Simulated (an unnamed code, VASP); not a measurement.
Sb in VASP and in the unnamed code

```xyz
1
Lattice="0.0000 2.3425 2.3425 2.3425 0.0000 2.3425 2.3425 2.3425 0.0000" Properties=species:S:1:pos:R:3 pbc="T T T"
Sb    0.0000    0.0000    0.0000
```

Alike in both runs: functional LDA; k mesh 11 × 11 × 11; occupations fermi-dirac, width 0.1 eV; no spin polarisation.

The unnamed code relaxed the structure, and its values are those at the end. VASP's run is a single point on that final structure, the one shown.

```csv
,VASP,unnamed code
version,VASP 6.6.1,unnamed code
potentials or method,"VASP PAW LDA potentials, release 64 (Sb), cutoff 520 eV","plane waves (420 eV) with PAW, scalar-relativistic"
valence electrons in the cell,5,15
```

|  | VASP | unnamed code | unnamed code less VASP |
| --- | --- | --- | --- |
| pressure (GPa) | 0.1 | 0.0 | -0.13 |

LDA's correlation is that of Perdew and Zunger in VASP and of Perdew and Wang (1992) in the unnamed code. VASP's potentials hold 5 valence electrons a cell and the unnamed code's 15, so a difference there can come from the potentials and not from the codes.

Spin-orbit coupling is off throughout.
